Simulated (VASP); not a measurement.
# PtS2 (P-3m1) in VASP: notebook

The runs below take PtS2 through single point, with PBEsol.

Everything below comes from runs of VASP 6.6.1. Logs are shortened: lines on timing, memory, paths and dates and some standing lists are left out, and cuts for length are marked.

### Step 1. The cell of the first run

The structure is trigonal, space group P-3m1 (No. 164). The conventional cell has a = 3.543 Å, b = 3.543 Å, c = 5.039 Å, α = 90.00°, β = 90.00°, γ = 120.00°. Pt (site symmetry -3m) has 6 S at 2.34 Å within 3.1 Å. Within 3.1 Å of S (site symmetry 3m) lie 3 Pt at 2.34 Å and 3 S at 3.07 Å.

### Step 2. Single point, PBEsol

INCAR reads:

```
  ALGO = Normal
  EDIFF = 1E-6
  ENCUT = 500
  GGA = PS
  GGA_COMPAT = F
  ISIF = 2
  ISMEAR = 1
  LASPH = T
  LCHARG = F
  LREAL = F
  LWAVE = F
  NBANDS = 18
  NELM = 120
  PREC = Accurate
  SIGMA = 0.124
```

KPOINTS reads:

```
k-points
0
Gamma
  8 8 5
```

POSCAR reads:

```
PtS2
1.0
    3.5432000000      0.0000000000      0.0000000000
   -1.7716000000      3.0685012107      0.0000000000
    0.0000000000      0.0000000000      5.0388000000
Pt S
1 2
Direct
    0.0000000000      0.0000000000      0.0000000000
    0.3333333333      0.6666666667      0.2270000000
    0.6666666667      0.3333333333      0.7730000000
```

Potentials or basis: VASP PAW PBE potentials, release 64 (Pt, S).

Started as:

```bash
> cat potpaw_PBE.64/Pt/POTCAR potpaw_PBE.64/S/POTCAR > POTCAR
> mpirun -np 1 vasp_std > vasp.out
```

OUTCAR:

```text
EDIFF = 1E-6
   ENCUT = 500
   GGA = PS
   ISIF = 2
   ISMEAR = 1
   LASPH = T
   LREAL = F
   NELM = 120
   PREC = Accurate

 ion  position               nearest neighbor table
   1  0.000  0.000  0.000-   2 2.34   3 2.34   3 2.34   2 2.34   3 2.34   2 2.34
   2  0.333  0.667  0.227-   1 2.34   1 2.34   1 2.34
   3  0.667  0.333  0.773-   1 2.34   1 2.34   1 2.34

  LATTYP: Found a hexagonal cell.
 ALAT       =     3.5432000000
 C/A-ratio  =     1.4221043125

  Lattice vectors:

 A1 = (   3.5432000000,   0.0000000000,   0.0000000000)
 A2 = (  -1.7716000000,   3.0685012107,   0.0000000000)
 A3 = (   0.0000000000,   0.0000000000,   5.0388000000)

Analysis of symmetry for initial positions (statically):
=====================================================================
 Subroutine PRICEL returns:
 Original cell was already a primitive cell.

 Routine SETGRP: Setting up the symmetry group for a
 hexagonal supercell.

 Subroutine GETGRP returns: Found 12 space group operations
 (whereof 12 operations were pure point group operations)
 out of a pool of 24 trial point group operations.

The static configuration has the point symmetry D_3d.

Analysis of symmetry for dynamics (positions and initial velocities):
=====================================================================
 Subroutine PRICEL returns:
 Original cell was already a primitive cell.

 Routine SETGRP: Setting up the symmetry group for a
 hexagonal supercell.

 Subroutine GETGRP returns: Found 12 space group operations
 (whereof 12 operations were pure point group operations)
 out of a pool of 24 trial point group operations.

The dynamic configuration has the point symmetry D_3d.

 Subroutine INISYM returns: Found 12 space group operations
 (whereof 12 operations are pure point group operations),
 and found     1 'primitive' translations

----------------------------------------------------------------------------------------

                                     Primitive cell

  volume of cell :      54.7834

  direct lattice vectors                    reciprocal lattice vectors
     3.543200000  0.000000000  0.000000000     0.282230752  0.162946001  0.000000000
    -1.771600000  3.068501211  0.000000000     0.000000000  0.325892001  0.000000000
     0.000000000  0.000000000  5.038800000     0.000000000  0.000000000  0.198459951

  length of vectors
     3.543200000  3.543200000  5.038800000     0.325892001  0.325892001  0.198459951

  position of ions in fractional coordinates (direct lattice)
     0.000000000  0.000000000  0.000000000
     0.333333333  0.666666667  0.227000000
     0.666666667  0.333333333  0.773000000

  ion indices of the primitive-cell ions
   primitive index   ion index
                 1           1
                 2           2
                 3           3

----------------------------------------------------------------------------------------

 KPOINTS: k-points

Automatic generation of k-mesh.
 Grid dimensions read from file:
 generate k-points for:    8    8    5

 Generating k-lattice:

  Cartesian coordinates                     Fractional coordinates (reciprocal lattice)
     0.035278844  0.020368250  0.000000000     0.125000000 -0.000000000  0.000000000
     0.000000000  0.040736500  0.000000000     0.000000000  0.125000000  0.000000000
     0.000000000  0.000000000  0.039691990     0.000000000  0.000000000  0.200000000

  Length of vectors
     0.040736500  0.040736500  0.039691990

  Shift w.r.t. Gamma in fractional coordinates (k-lattice)
     0.000000000  0.000000000  0.000000000

 Subroutine IBZKPT returns following result:
 ===========================================

 Found     40 irreducible k-points:

 Following reciprocal coordinates:
            Coordinates               Weight
  0.000000  0.000000  0.000000      1.000000
  0.125000  0.000000  0.000000      6.000000
  0.250000  0.000000  0.000000      6.000000
  0.375000  0.000000  0.000000      6.000000
  0.500000  0.000000  0.000000      3.000000
  0.125000  0.125000  0.000000      6.000000
[... 16 lines left out ...]
 -0.125000  0.500000  0.200000     12.000000
  0.250000  0.250000  0.200000     12.000000
 [... further k-points ...]
   k-points           NKPTS =     40   k-points in BZ     NKDIM =     40   number of bands    NBANDS=     18
   number of dos      NEDOS =    301   number of ions     NIONS =      3
   total plane-waves  NPLWV =  31360
   dimension x,y,z NGX =    28 NGY =   28 NGZ =   40
   dimension x,y,z NGXF=    56 NGYF=   56 NGZF=   80
   ions per type =               1   2
   NGX,Y,Z   is equivalent  to a cutoff of  13.14, 13.14, 13.20 a.u.
   NGXF,Y,Z  is equivalent  to a cutoff of  26.28, 26.28, 26.39 a.u.
 SYSTEM =  unknown system
   PREC   = accura    normal or accurate (medium, high low for compatibility)
   ISTART =      0    job   : 0-new  1-cont  2-samecut
   ICHARG =      2    charge: 1-file 2-atom 10-const
   ISPIN  =      1    spin polarized calculation?
   LNONCOLLINEAR =      F non collinear calculations
   LSORBIT =      F    spin-orbit coupling
   LASPH  =      T    aspherical Exc in radial PAW
   ENCUT  =  500.0 eV  36.75 Ry    6.06 a.u.   6.46  6.46  9.19*2*pi/ulx,y,z
   NELM   =    120;   NELMIN=  2; NELMDL= -5     # of ELM steps
   EDIFF  = 0.1E-05   stopping-criterion for ELM
   LREAL  =      F    real-space projection
   EDIFFG = 0.1E-04   stopping-criterion for IOM
   NSW    =      0    number of steps for IOM
   IBRION =     -1    ionic relax: 0-MD 1-quasi-New 2-CG
   NFREE  =      0    steps in history (QN), initial steepest desc. (CG)
   ISIF   =      2    stress and relaxation
   ISYM   =      2    0-nonsym 1-usesym 2-fastsym
   POTIM  = 0.5000    time-step for ionic-motion
   TEBEG  =    0.0;   TEEND  =   0.0 temperature during run
   PSTRESS=    0.0 pullay stress
   NELECT =      22.0000    total number of electrons
   NUPDOWN=      -1.0000    fix difference up-down
   EMIN   =  10.00;   EMAX   =-10.00  energy-range for DOS
   EFERMI =   0.00;   METHOD = LEGACY
   ISMEAR =     1;   SIGMA  =   0.12  broadening in eV -4-tet -1-fermi 0-gaus
   EFERMI_NEDOS =   21; number of points for ismear=-14 and -15
   IALGO  =     38    algorithm
   IMIX   =      4    mixing-type and parameters
     AMIX     =   0.40;   BMIX     =  1.00
     AMIX_MAG =   1.60;   BMIX_MAG =  1.00
  volume/ion in A,a.u.               =      18.26       123.23
  Fermi-wavevector in a.u.,A,eV,Ry     =   1.207812  2.282434 19.848315  1.458810
  Thomas-Fermi vector in A             =   2.343439
   LORBIT       =      0    0 simple, 1 ext, 2 COOP (PROOUT), +10 PAW based schemes
   GGA     = PS    functional components
   LHFCALC =     F    Hartree Fock is set to
   AEXX    =    0.0000 exact exchange contribution
   IVDW    =     0    specifies the selected vdW correction
   LEPSILON=     F    determine dielectric tensor
   LRPA    =     F    only Hartree local field effects (RPA)
 non-spin polarized calculation
 Methfessel and Paxton  Order N= 1 SIGMA  =   0.12
  energy-cutoff  :      500.00
  volume of cell :       54.78
 maximum number of plane-waves:      1411
 NGX is ok and might be reduce to    28

 number of electron      22.0000000 magnetization

 Free energy of the ion-electron system (eV)
  ---------------------------------------------------
  ext. energy  EPLUGINS =         0.00000000
  ---------------------------------------------------
  free energy    TOTEN  =       -16.93058799 eV

  energy without entropy =      -16.93133558  energy(sigma->0) =      -16.93083719

 E-fermi :   6.7013     XC(G=0): -10.7677

 val. band max:        6.6198489044   @ k =   0.1250   0.0000   0.0000
 cond. band min:       7.5251987798   @ k =   0.0000   0.2500   0.2000
 fundamental gap:      0.9053498753
 Fermi energy:         6.7012666370

 k-point     1 :       0.0000    0.0000    0.0000
  band No.  band energies     occupation
      1      -8.9288      2.00000
      2      -5.6392      2.00000
      3      -0.4248      2.00000
      4      -0.4248      2.00000
      5      -0.3126      2.00000
      6       2.6504      2.00000
[... 10 lines left out ...]
     17      14.5019      0.00000
     18      18.6083      0.00000

 k-point     2 :       0.1250    0.0000    0.0000
  band No.  band energies     occupation
      1      -8.7182      2.00000
      2      -5.7730      2.00000
      3      -0.2832      2.00000
      4      -0.2603      2.00000
      5      -0.0972      2.00000
      6       2.3387      2.00000
[... 10 lines left out ...]
     17      15.1592      0.00000
     18      17.3248      0.00000

 k-point     3 :       0.2500    0.0000    0.0000
  band No.  band energies     occupation
      1      -8.1386      2.00000
      2      -6.0767      2.00000
      3       0.0274      2.00000
      4       0.0615      2.00000
      5       0.5544      2.00000
      6       1.4174      2.00000
[... 10 lines left out ...]
     17      15.6457      0.00000
     18      15.9339      0.00000

 k-point     4 :       0.3750    0.0000    0.0000
  band No.  band energies     occupation
      1      -7.3824      2.00000
      2      -6.3896      2.00000
      3      -0.4507      2.00000
      4       0.3575      2.00000
      5       1.1322      2.00000
      6       1.5284      2.00000
[... 375 lines left out ...]
      4       0.3340      2.00000
      5       1.3935      2.00000
      6       1.6424      2.00000
[... 10 lines left out ...]
     17      15.7723      0.00000
     18      16.7225      0.00000

 k-point    23 :      -0.1250    0.5000    0.2000
  band No.  band energies     occupation
      1      -7.0069      2.00000
      2      -6.4656      2.00000
      3      -0.7986      2.00000
      4       0.2676      2.00000
      5       1.0797      2.00000
      6       2.1207      2.00000
[... 10 lines left out ...]
     17      16.6330      0.00000
     18      16.7676      0.00000

 k-point    24 :       0.2500    0.2500    0.2000
  band No.  band energies     occupation
      1      -6.9829      2.00000
      2      -6.5108      2.00000
      3      -0.2319      2.00000
      4       0.1811      2.00000
      5       0.7294      2.00000
      6       1.7296      2.00000
[... 10 lines left out ...]
     17      15.9659      0.00000
     18      16.3324      0.00000

 [... further k-points ...]

------------------------ aborting loop because EDIFF is reached ----------------------------------------

  FORCE on cell =-STRESS in cart. coord.  units (eV):
  Direction    XX          YY          ZZ          XY          YZ          ZX
  --------------------------------------------------------------------------------------
  -------------------------------------------------------------------------------------
  Total        2.1537180      2.1537180      1.9473367      0.0000000      0.0000000      0.0000000
  in kB       62.9869145     62.9869145     56.9511552      0.0000000      0.0000000      0.0000000
  external PRESSURE =      60.9749947 kB  Pullay stress =       0.0000000 kB

 VOLUME and BASIS-vectors are now :
 -----------------------------------------------------------------------------
  energy-cutoff  :      500.00
  volume of cell :       54.78
      direct lattice vectors                 reciprocal lattice vectors
     3.543200000  0.000000000  0.000000000     0.282230752  0.162946001  0.000000000
    -1.771600000  3.068501211  0.000000000     0.000000000  0.325892001  0.000000000
     0.000000000  0.000000000  5.038800000     0.000000000  0.000000000  0.198459951

 POSITION                                       TOTAL-FORCE (eV/Angst)
 -----------------------------------------------------------------------------------
      0.00000      0.00000      0.00000        -0.000000      0.000000      0.000000
     -0.00000      2.04567      1.14381        -0.000000      0.000000      0.932981
      1.77160      1.02283      3.89499         0.000000      0.000000     -0.932981
 -----------------------------------------------------------------------------------
    total drift:                                0.000000     -0.000000      0.000000

  FREE ENERGIE OF THE ION-ELECTRON SYSTEM (eV)
  ---------------------------------------------------
  free  energy   TOTEN  =       -16.9305879947 eV

  energy  without entropy=      -16.9313355782  energy(sigma->0) =      -16.93083719
```

Wall time 49 s (1 thread of Intel Xeon 8481C, shared host); peak memory 0.2 GiB.

What came out:

* Free energy: -16.9306 eV
* Pressure: 6.1 GPa
* Largest force: 0.933 eV/Å
* Band gap on the k mesh: 0.91 eV (least direct gap 0.95 eV)

Forces in eV/Å, atoms in the order of the input:
```
Pt   0.000  0.000  0.000
S    0.000  0.000  0.933
S    0.000  0.000 -0.933
```

Stress tensor (GPa, compression positive):
```
6.30 0.00 0.00
0.00 6.30 0.00
0.00 0.00 5.70
```

Levels at points of the mesh, in eV from the valence-band top:
| k point | band 9 | band 10 | band 11 | band 12 | band 13 | band 14 |
| --- | --- | --- | --- | --- | --- | --- |
| (0.00, 0.00, 0.00) | -1.10 | -1.10 | -0.09 | 2.48 | 2.48 | 4.70 |
| (0.50, 0.00, 0.00) | -3.21 | -3.00 | -2.33 | 1.78 | 2.87 | 5.48 |

Caveat: the cell stands under pressure; the PAW data sets were made with another functional, which shifts forces and pressure a little; spin-orbit coupling is left out, which moves the levels of the heavy elements.

### Step 3. Single point, PBEsol, non-collinear spin, zero start, spin-orbit coupling

INCAR reads:

```
SYSTEM = PtS2
PREC = Accurate
ENCUT = 500
EDIFF = 1E-6
ISMEAR = 1
SIGMA = 0.13
LREAL = .False.
LASPH = .True.
NELM = 200
ALGO = Normal
ISIF = 2
LWAVE = .False.
LCHARG = .False.
LNONCOLLINEAR = .True.
MAGMOM = 0 0 0 0 0 0 0 0 0
LORBIT = 11
LSORBIT = .True.
GGA_COMPAT = .False.
LORBMOM = .True.
LMAXMIX = 4
GGA = PS
NBANDS = 35
```

KPOINTS reads:

```
regular mesh
0
Gamma
  8 8 5
  0 0 0
```

POSCAR is that of step 2.

Potentials or basis: VASP PAW PBE potentials, release 64 (Pt, S).

Started as:

```bash
> cat potpaw_PBE.64/Pt/POTCAR potpaw_PBE.64/S/POTCAR > POTCAR
> mpirun -np 1 vasp_ncl > vasp.out
```

Wall time 3.1 min (1 thread of Intel Xeon 8481C, shared host); peak memory 0.36 GiB.

It converged, with:

```
Free energy                                           : -17.3113 eV
Pressure                                              : 6.2 GPa
Largest force                                         : 0.964 eV/Å
Net moment                                            : 0.00 μB per cell
Valence electrons inside the program's atomic spheres : Pt 9.63; S 3.64
```

Forces on the atoms (eV/Å):
```
Pt   0.000  0.000  0.000
S    0.000  0.000  0.964
S    0.000  0.000 -0.964
```

Stress tensor (GPa, compression positive):
```
6.38 0.00 0.00
0.00 6.38 0.00
0.00 0.00 5.96
```

Moments on the atoms (μB; x, y, z):
```
Pt  0.00 0.00 0.00
S   0.00 0.00 0.00
S   0.00 0.00 0.00
```

Caveat: the cell stands under pressure; the PAW data sets were made with another functional, which shifts forces and pressure a little.
